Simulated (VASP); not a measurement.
# BAs (F-43m) in VASP: a series of runs

Runs on BAs. Level: PBE. Tasks: G0W0 quasiparticle levels.

All numbers are computed with VASP 6.6.1; they aren't measurements. Logs are shortened: lines on timing, memory, paths and dates and some standing lists are left out, and cuts for length are marked.

### Step 1. The cell of the first run

It takes space group F-43m (No. 216, cubic). Conventional cell: a = 4.777 Å, b = 4.777 Å, c = 4.777 Å, α = 90.00°, β = 90.00°, γ = 90.00°. Within 2.7 Å of B (site symmetry -43m) lie 4 As at 2.07 Å. Within 2.7 Å of As (site symmetry -43m) lie 4 B at 2.07 Å.

### Step 2. G0W0 quasiparticle levels, PBE

Contents of POSCAR:

```
BAs
1.0
    0.0000000000      2.3885000000      2.3885000000
    2.3885000000      0.0000000000      2.3885000000
    2.3885000000      2.3885000000      0.0000000000
B As
1 1
Direct
    0.0000000000      0.0000000000      0.0000000000
    0.2500000000      0.2500000000      0.2500000000
```

Contents of INCAR.step1:

```
ALGO = Normal
EDIFF = 1E-8
ENCUT = 500
GGA = PE
ISMEAR = 0
LASPH = T
LCHARG = F
LREAL = F
LWAVE = T
NELM = 100
PREC = Accurate
SIGMA = 0.01
```

Contents of INCAR.step2:

```
ALGO = Exact
EDIFF = 1E-8
ENCUT = 500
GGA = PE
ISMEAR = 0
ISTART = 1
LASPH = T
LCHARG = F
LOPTICS = T
LREAL = F
LWAVE = T
NBANDS = 744
NELM = 1
PREC = Accurate
SIGMA = 0.01
```

Contents of INCAR.step3:

```
ALGO = EVGW0
EDIFF = 1E-8
ENCUT = 500
ENCUTGW = 200
GGA = PE
ISMEAR = 0
ISTART = 1
LASPH = T
LCHARG = F
LREAL = F
LWAVE = F
NBANDS = 744
NBANDSGW = 12
NELMGW = 1
NOMEGA = 48
PREC = Accurate
PRECFOCK = Fast
SIGMA = 0.01
```

Contents of KPOINTS:

```
k-points
0
Gamma
  2 2 2
```

Potentials or basis: VASP PAW PBE potentials, release 64 (B_GW, As_GW).

On the command line:

```
cat potpaw_PBE.64/B_GW/POTCAR potpaw_PBE.64/As_GW/POTCAR > POTCAR
cp INCAR.step1 INCAR
mpirun -np 1 vasp_std > vasp.out
cp INCAR.step2 INCAR
mpirun -np 1 vasp_std > vasp.out
cp INCAR.step3 INCAR
mpirun -np 1 vasp_std > vasp.out
```

OUTCAR:

```text
EDIFF = 1E-8
   ENCUT = 500
   ENCUTGW = 200
   GGA = PE
   ISMEAR = 0
   ISTART = 1
   LASPH = T
   LREAL = F
   NELMGW = 1
   PREC = Accurate
   PRECFOCK = Fast

 ion  position               nearest neighbor table
   1  0.000  0.000  0.000-   2 2.07   2 2.07   2 2.07   2 2.07
   2  0.250  0.250  0.250-   1 2.07   1 2.07   1 2.07   1 2.07

  LATTYP: Found a face centered cubic cell.
 ALAT       =     4.7770000000

  Lattice vectors:

 A1 = (   0.0000000000,   2.3885000000,   2.3885000000)
 A2 = (   2.3885000000,   0.0000000000,   2.3885000000)
 A3 = (   2.3885000000,   2.3885000000,   0.0000000000)

Analysis of symmetry for initial positions (statically):
=====================================================================
 Subroutine PRICEL returns:
 Original cell was already a primitive cell.

 Routine SETGRP: Setting up the symmetry group for a
 face centered cubic supercell.

 Subroutine GETGRP returns: Found 24 space group operations
 (whereof 24 operations were pure point group operations)
 out of a pool of 48 trial point group operations.

The static configuration has the point symmetry T_d .

Analysis of symmetry for dynamics (positions and initial velocities):
=====================================================================
 Subroutine PRICEL returns:
 Original cell was already a primitive cell.

 Routine SETGRP: Setting up the symmetry group for a
 face centered cubic supercell.

 Subroutine GETGRP returns: Found 24 space group operations
 (whereof 24 operations were pure point group operations)
 out of a pool of 48 trial point group operations.

The dynamic configuration has the point symmetry T_d .

 Subroutine INISYM returns: Found 24 space group operations
 (whereof 24 operations are pure point group operations),
 and found     1 'primitive' translations

----------------------------------------------------------------------------------------

                                     Primitive cell

  volume of cell :      27.2525

  direct lattice vectors                    reciprocal lattice vectors
     0.000000000  2.388500000  2.388500000    -0.209336404  0.209336404  0.209336404
     2.388500000  0.000000000  2.388500000     0.209336404 -0.209336404  0.209336404
     2.388500000  2.388500000  0.000000000     0.209336404  0.209336404 -0.209336404

  length of vectors
     3.377849094  3.377849094  3.377849094     0.362581287  0.362581287  0.362581287

  position of ions in fractional coordinates (direct lattice)
     0.000000000  0.000000000  0.000000000
     0.250000000  0.250000000  0.250000000

  ion indices of the primitive-cell ions
   primitive index   ion index
                 1           1
                 2           2

----------------------------------------------------------------------------------------

 KPOINTS: k-points

Automatic generation of k-mesh.
 Grid dimensions read from file:
 generate k-points for:    2    2    2

 Generating k-lattice:

  Cartesian coordinates                     Fractional coordinates (reciprocal lattice)
    -0.104668202  0.104668202  0.104668202     0.500000000  0.000000000  0.000000000
     0.104668202 -0.104668202  0.104668202     0.000000000  0.500000000  0.000000000
     0.104668202  0.104668202 -0.104668202     0.000000000  0.000000000  0.500000000

  Length of vectors
     0.181290643  0.181290643  0.181290643

  Shift w.r.t. Gamma in fractional coordinates (k-lattice)
     0.000000000  0.000000000  0.000000000

 Subroutine IBZKPT returns following result:
 ===========================================

 Found      3 irreducible k-points:

 Following reciprocal coordinates:
            Coordinates               Weight
  0.000000  0.000000  0.000000      1.000000
  0.500000  0.000000  0.000000      4.000000
  0.500000  0.500000  0.000000      3.000000
   k-points           NKPTS =      3   k-points in BZ     NKDIM =      8   number of bands    NBANDS=    744
   number of dos      NEDOS =    301   number of ions     NIONS =      2
   total plane-waves  NPLWV =  21952
   dimension x,y,z NGX =    28 NGY =   28 NGZ =   28
   dimension x,y,z NGXF=    56 NGYF=   56 NGZF=   56
   ions per type =               1   1
   NGX,Y,Z   is equivalent  to a cutoff of  13.78, 13.78, 13.78 a.u.
   NGXF,Y,Z  is equivalent  to a cutoff of  27.56, 27.56, 27.56 a.u.
 SYSTEM =  unknown system
   PREC   = accura    normal or accurate (medium, high low for compatibility)
   ISTART =      1    job   : 0-new  1-cont  2-samecut
   ICHARG =      0    charge: 1-file 2-atom 10-const
   ISPIN  =      1    spin polarized calculation?
   LNONCOLLINEAR =      F non collinear calculations
   LSORBIT =      F    spin-orbit coupling
   LASPH  =      T    aspherical Exc in radial PAW
   ENCUT  =  500.0 eV  36.75 Ry    6.06 a.u.   6.16  6.16  6.16*2*pi/ulx,y,z
   NELM   =     60;   NELMIN=  2; NELMDL=  0     # of ELM steps
   EDIFF  = 0.1E-07   stopping-criterion for ELM
   LREAL  =      F    real-space projection
   EDIFFG = 0.1E-06   stopping-criterion for IOM
   NSW    =      0    number of steps for IOM
   IBRION =     -1    ionic relax: 0-MD 1-quasi-New 2-CG
   NFREE  =      0    steps in history (QN), initial steepest desc. (CG)
   ISIF   =      0    stress and relaxation
   ISYM   =      3    0-nonsym 1-usesym 2-fastsym
   POTIM  = 0.5000    time-step for ionic-motion
   TEBEG  =    0.0;   TEEND  =   0.0 temperature during run
   PSTRESS=    0.0 pullay stress
   NELECT =       8.0000    total number of electrons
   NUPDOWN=      -1.0000    fix difference up-down
   EMIN   =  10.00;   EMAX   =-10.00  energy-range for DOS
   EFERMI =   0.00;   METHOD = LEGACY
   ISMEAR =     0;   SIGMA  =   0.01  broadening in eV -4-tet -1-fermi 0-gaus
   EFERMI_NEDOS =   21; number of points for ismear=-14 and -15
   IALGO  =     38    algorithm
   IMIX   =      4    mixing-type and parameters
     AMIX     =   0.40;   BMIX     =  1.00
     AMIX_MAG =   1.60;   BMIX_MAG =  1.00
  volume/ion in A,a.u.               =      13.63        91.95
  Fermi-wavevector in a.u.,A,eV,Ry     =   1.088018  2.056057 16.106360  1.183784
  Thomas-Fermi vector in A             =   2.224191
   LORBIT       =      0    0 simple, 1 ext, 2 COOP (PROOUT), +10 PAW based schemes
   GGA     = PE    functional components
   LHFCALC =     T    Hartree Fock is set to
   PRECFOCK=fast      Normal, Fast or Accurate (Low or Medium for compatibility)
   ENCUT4O =  -1.0   cutoff for four orbital integrals eV
   NKREDX  =     1    reduce k-point grid by
   NKREDY  =     1    reduce k-point grid by
   NKREDZ  =     1    reduce k-point grid by
   AEXX    =    1.0000 exact exchange contribution
   HFSCREEN=    0.0000 screening length (either q_TF or 0.3 A-1)
   HFSCREENC=   0.0000 screening length for correlation (either q_TF or 0.3 A-1)
   ENCUTFOCK=  -1.0 apply spherical cutoff to Coloumb kernel
   IVDW    =     0    specifies the selected vdW correction
   LEPSILON=     F    determine dielectric tensor
   LRPA    =     F    only Hartree local field effects (RPA)
   LRPAFORCE           =     F    calculate RPA forces
   ENCUTGW             = 200.0    cutoff for response function in eV
   ENCUTGWSOFT         = 160.0    soft cutoff for Coulomb kernel in GW response function in eV
   ENCUTLF             =  -1.0    cutoff for local field effects
   NELMGW              =     1    number of iterations in solving QP/BSE equation
   NELMHF              =     1    number of iterations in the inner HF iteration
   NKREDLFX            =     1    NKREDLFY  =   1   NKREDLFZ  =   1
 non-spin polarized calculation
 Gauss-broadening in eV      SIGMA  =   0.01
  energy-cutoff  :      500.00
  volume of cell :       27.25
 maximum number of plane-waves:       701
 NGX is ok and might be reduce to    28
   NGX = 13   NGY = 13   NGZ = 13
 maximum number of plane-waves:       190

 QP shifts <psi_nk| G(iteration)W_0 |psi_nk>: iteration 1
 for sc-GW calculations column KS-energies equals QP-energies in previous step
 and V_xc(KS)=  KS-energies - (<T + V_ion + V_H > + <T+V_H+V_ion>^1  + <V_x>^1)

 k-point   1 :       0.0000    0.0000    0.0000
  band No.  KS-energies  QP-energies   sigma(KS)   V_xc(KS)     V^pw_x(r,r')   Z            occupation Imag(sigma)

      1      -9.0114     -10.0306     -13.0275     -11.6137     -19.3632       0.7209       2.0000       1.0564
      2       6.4980       5.6812     -13.6856     -12.6621     -15.8180       0.7980       2.0000       0.1084
      3       6.4980       5.6812     -13.6856     -12.6621     -15.8180       0.7980       2.0000       0.1084
      4       6.4980       5.6812     -13.6856     -12.6621     -15.8180       0.7980       2.0000       0.1084
      5       9.6376       9.7376     -11.2021     -11.3295      -5.7515       0.7850       0.0000      -0.0616
      6       9.6376       9.7376     -11.2021     -11.3295      -5.7515       0.7850       0.0000      -0.0616
      7       9.6376       9.7376     -11.2021     -11.3295      -5.7515       0.7850       0.0000      -0.0616
      8      11.1849      11.4346     -12.2267     -12.5656      -5.5739       0.7367       0.0000      -0.1981
      9      16.0000      15.5880      -9.0480      -8.5570      -2.7113       0.8390       0.0000      -0.3358
     10      19.2405      19.0792     -10.5808     -10.3739      -4.2080       0.7793       0.0000      -0.2272
     11      19.2405      19.0792     -10.5808     -10.3739      -4.2080       0.7793       0.0000      -0.2272
     12      20.6419      20.2354      -9.2796      -8.7688      -2.2548       0.7960       0.0000      -0.5920

 k-point   2 :       0.5000    0.0000    0.0000
  band No.  KS-energies  QP-energies   sigma(KS)   V_xc(KS)     V^pw_x(r,r')   Z            occupation Imag(sigma)

      1      -6.1232      -7.0453     -13.3997     -12.1368     -18.7354       0.7302       2.0000       0.7170
      2      -2.3909      -3.5002     -12.5106     -11.1754     -16.2708       0.8308       2.0000       0.5443
      3       4.6359       3.8570     -13.3554     -12.3670     -15.7865       0.7881       2.0000       0.1343
      4       4.6359       3.8570     -13.3554     -12.3670     -15.7865       0.7881       2.0000       0.1343
      5       9.1361       9.1603     -11.5101     -11.5412      -5.7934       0.7787       0.0000      -0.0831
      6      11.1289      11.1050     -10.8029     -10.7731      -5.0956       0.8006       0.0000      -0.1587
      7      11.1289      11.1050     -10.8029     -10.7731      -5.0956       0.8006       0.0000      -0.1587
      8      15.2741      14.9962      -9.6190      -9.2692      -3.0110       0.7944       0.0000      -0.3542
      9      19.2321      19.2895     -10.2135     -10.2859      -3.4361       0.7931       0.0000      -0.3970
     10      20.9336      20.9633     -10.5467     -10.5852      -3.5799       0.7714       0.0000      -0.4440
     11      20.9336      20.9633     -10.5467     -10.5852      -3.5799       0.7714       0.0000      -0.4440
     12      22.7491      22.8401     -11.2523     -11.3682      -3.7243       0.7858       0.0000      -0.7519

 k-point   3 :       0.5000    0.5000    0.0000
  band No.  KS-energies  QP-energies   sigma(KS)   V_xc(KS)     V^pw_x(r,r')   Z            occupation Imag(sigma)

      1      -4.8078      -5.6399     -13.3171     -12.2619     -18.2222       0.7886       2.0000       0.6890
      2      -2.0929      -3.2303     -13.2752     -11.8114     -17.1612       0.7770       2.0000       0.5018
      3       2.3342       1.5498     -12.8301     -11.8285     -15.6872       0.7832       2.0000       0.2005
      4       2.3342       1.5498     -12.8301     -11.8285     -15.6872       0.7832       2.0000       0.2005
      5       7.7806       7.4665     -10.2886      -9.8948      -4.9697       0.7975       0.0000      -0.0895
      6       7.8144       7.6145     -10.0352      -9.7859      -4.7002       0.8020       0.0000      -0.0840
      7      17.8486      18.2552     -11.7941     -12.3105      -4.6226       0.7875       0.0000      -0.4656
      8      17.8486      18.2552     -11.7941     -12.3105      -4.6226       0.7875       0.0000      -0.4656
      9      19.4361      19.7242     -11.2782     -11.6419      -4.0465       0.7921       0.0000      -0.4779
     10      23.7021      23.7014     -11.2968     -11.2959      -3.5950       0.7476       0.0000      -0.7743
     11      24.2029      24.0977     -10.7267     -10.5925      -4.0140       0.7844       0.0000      -0.4887
     12      24.2029      24.0977     -10.7267     -10.5925      -4.0140       0.7844       0.0000      -0.4887
```

Run time: 15 s. Hardware: 1 thread of Intel Xeon 6975P-C (Granite Rapids), shared host; peak memory 0.24 GiB.

What came out:

```
Quasiparticle gap                                   : 1.79 eV
Least direct quasiparticle gap                      : 4.06 eV
Band gap of the starting levels on the mesh         : 1.28 eV
Least direct gap of the starting levels on the mesh : 3.14 eV
```

Caveat: the k points lie up to 1.14 Å⁻¹ apart, too coarse for converged energies, forces and pressures; bands, screening cutoff and mesh are small and nothing is extrapolated, so the quasiparticle values aren't converged.

### Step 3. G0W0 quasiparticle levels, PBE

POSCAR is that of step 2.

Contents of INCAR.step1:

```
  PREC = Accurate
  ENCUT = 500
  EDIFF = 1E-8
  ISMEAR = 0
  SIGMA = 0.01
  LREAL = F
  LASPH = T
  NELM = 60
  ALGO = Normal
  LWAVE = T
  LCHARG = F
  GGA = PE
```

Contents of INCAR.step2:

```
  PREC = Accurate
  ENCUT = 500
  EDIFF = 1E-8
  ISMEAR = 0
  SIGMA = 0.01
  LREAL = F
  LASPH = T
  NELM = 1
  ALGO = Exact
  LWAVE = T
  LCHARG = F
  GGA = PE
  NBANDS = 744
  LOPTICS = T
  ISTART = 1
```

Contents of INCAR.step3:

```
  PREC = Accurate
  ENCUT = 500
  EDIFF = 1E-8
  ISMEAR = 0
  SIGMA = 0.01
  LREAL = F
  LASPH = T
  ALGO = EVGW0
  LWAVE = F
  LCHARG = F
  GGA = PE
  NELMGW = 1
  NBANDS = 744
  ENCUTGW = 200
  NOMEGA = 48
  PRECFOCK = Fast
  ISTART = 1
  NBANDSGW = 12
```

Contents of KPOINTS:

```
Automatic mesh
0
Gamma
  2 2 2
```

Potentials or basis: VASP PAW PBE potentials, release 64 (B_GW, As_GW).

On the command line:

```
cat potpaw_PBE.64/B_GW/POTCAR potpaw_PBE.64/As_GW/POTCAR > POTCAR
cp INCAR.step1 INCAR
mpirun -np 1 vasp_std > vasp.out
cp INCAR.step2 INCAR
mpirun -np 1 vasp_std > vasp.out
cp INCAR.step3 INCAR
mpirun -np 1 vasp_std > vasp.out
```

OUTCAR:

```text
PREC = Accurate
   ENCUT = 500
   EDIFF = 1E-8
   ISMEAR = 0
   LREAL = F
   LASPH = T
   GGA = PE
   NELMGW = 1
   ENCUTGW = 200
   PRECFOCK = Fast
   ISTART = 1

 ion  position               nearest neighbor table
   1  0.000  0.000  0.000-   2 2.07   2 2.07   2 2.07   2 2.07
[... 179 lines left out ...]
      2       6.4980       5.6812     -13.6856     -12.6621     -15.8180       0.7980       2.0000       0.1084
      3       6.4980       5.6812     -13.6856     -12.6621     -15.8180       0.7980       2.0000       0.1084
      4       6.4980       5.6812     -13.6856     -12.6621     -15.8180       0.7980       2.0000       0.1084
      5       9.6376       9.7376     -11.2021     -11.3295      -5.7515       0.7850       0.0000      -0.0616
      6       9.6376       9.7376     -11.2021     -11.3295      -5.7515       0.7850       0.0000      -0.0616
      7       9.6376       9.7376     -11.2021     -11.3295      -5.7515       0.7850       0.0000      -0.0616
      8      11.1849      11.4346     -12.2267     -12.5656      -5.5739       0.7367       0.0000      -0.1981
      9      16.0000      15.5880      -9.0480      -8.5570      -2.7113       0.8390       0.0000      -0.3358
     10      19.2405      19.0792     -10.5808     -10.3739      -4.2080       0.7793       0.0000      -0.2272
     11      19.2405      19.0792     -10.5808     -10.3739      -4.2080       0.7793       0.0000      -0.2272
     12      20.6419      20.2355      -9.2794      -8.7688      -2.2548       0.7960       0.0000      -0.5920
[... 20 lines left out ...]
      1      -4.8078      -5.6399     -13.3171     -12.2619     -18.2222       0.7886       2.0000       0.6890
      2      -2.0929      -3.2303     -13.2752     -11.8114     -17.1612       0.7770       2.0000       0.5018
      3       2.3342       1.5498     -12.8301     -11.8285     -15.6872       0.7832       2.0000       0.2005
      4       2.3342       1.5498     -12.8301     -11.8285     -15.6872       0.7832       2.0000       0.2005
      5       7.7806       7.4665     -10.2886      -9.8948      -4.9697       0.7975       0.0000      -0.0895
      6       7.8144       7.6145     -10.0352      -9.7859      -4.7002       0.8020       0.0000      -0.0840
      7      17.8486      18.2552     -11.7941     -12.3105      -4.6226       0.7875       0.0000      -0.4656
      8      17.8486      18.2552     -11.7941     -12.3105      -4.6226       0.7875       0.0000      -0.4656
      9      19.4361      19.7242     -11.2782     -11.6419      -4.0465       0.7921       0.0000      -0.4779
     10      23.7021      23.7014     -11.2968     -11.2959      -3.5950       0.7476       0.0000      -0.7743
     11      24.2029      24.0977     -10.7267     -10.5925      -4.0140       0.7844       0.0000      -0.4887
     12      24.2029      24.0977     -10.7267     -10.5925      -4.0140       0.7844       0.0000      -0.4887
```

OUTCAR.step2:

```text
PREC = Accurate
   ENCUT = 500
   EDIFF = 1E-8
   ISMEAR = 0
   LREAL = F
[... 589 lines left out ...]
     0.00000    38.26556    38.26556    38.26556    -0.00000    -0.00000     0.00000
     5.97187   -25.23810   -25.23810   -25.23810    -0.00000    -0.00000     0.00000
    11.94374    -3.28443    -3.28443    -3.28443    -0.00000    -0.00000     0.00000
    17.91560    -1.80922    -1.80922    -1.80922    -0.00000     0.00000    -0.00000
    23.88747    -0.63397    -0.63397    -0.63397    -0.00000     0.00000    -0.00000
    29.85934     0.02951     0.02951     0.02951     0.00000     0.00000    -0.00000
[... 92 lines left out ...]
   585.24306     0.99753     0.99753     0.99753     0.00000     0.00000    -0.00000
   591.21493     0.99758     0.99758     0.99758     0.00000     0.00000    -0.00000
```

Wall time 32 s (1 thread of AMD EPYC 7R13 (Zen 3), shared host); peak memory 0.21 GiB.

Results:

```
Quasiparticle gap                                   : 1.79 eV
Least direct quasiparticle gap                      : 4.06 eV
Band gap of the starting levels on the mesh         : 1.28 eV
Least direct gap of the starting levels on the mesh : 3.14 eV
```

Caveat: the k points lie up to 1.14 Å⁻¹ apart, too coarse for converged energies, forces and pressures; bands, screening cutoff and mesh are small and nothing is extrapolated, so the quasiparticle values aren't converged.

(Continued in part 2 of 2.)
